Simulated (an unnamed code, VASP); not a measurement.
# Two plane-wave programs on AlAs

```
CELL_PARAMETERS angstrom
4.03816 0.00000 0.00000
-2.01908 3.49715 0.00000
0.00000 0.00000 18.41728
ATOMIC_POSITIONS crystal
Al 0.33333 0.66667 0.26924
Al 0.66667 0.33333 0.53685
As 0.66667 0.33333 0.24434
As 0.00000 0.00000 0.51195
```

Alike in both runs: task single point; functional PBE; dispersion D3(BJ); k mesh 9 × 9 × 1; occupations gaussian, width 0.05 eV; no spin polarisation.

|  | VASP | unnamed code |
| --- | --- | --- |
| version | VASP 6.6.1 | unnamed code |
| potentials or method | VASP PAW PBE potentials, release 64 (Al, As), cutoff 400 eV | scalar-relativistic, plane waves, PAW |
| valence electrons in the cell | 16 | 36 |

|  | VASP | unnamed code | unnamed code less VASP |
| --- | --- | --- | --- |
| gap on the k mesh at the Fermi level (eV) | 1.05 | 1.05 | +0.002 |
| least direct gap on the mesh (eV) | 1.41 | 1.42 | +0.009 |
| rms of the force components (eV/Å) | 0.032 | 0.031 | -0.0010 |

VASP's potentials hold 16 valence electrons a cell and the unnamed code's 36, so a difference there can come from the potentials and not from the codes.

Run times:

|  | VASP | unnamed code |
| --- | --- | --- |
| wall time | not given | 8.8 s |
| run on | 1 core | 1 thread |
| processor | Intel Xeon 6975P-C (Granite Rapids) | Arm Neoverse V2 |
| launch command | `mpirun -np 1 vasp_std > vasp.out` | `dft run input.yaml --threads 1 --pin off --max-ram 3072MiB --backend cpu --events-out ev --progress --plain --runs-dir out` |

Each time is that of a single run on a shared host, so it is rough. A run may also have computed things that aren't shown. The unnamed code was a development build. These times show the scale of the cost.
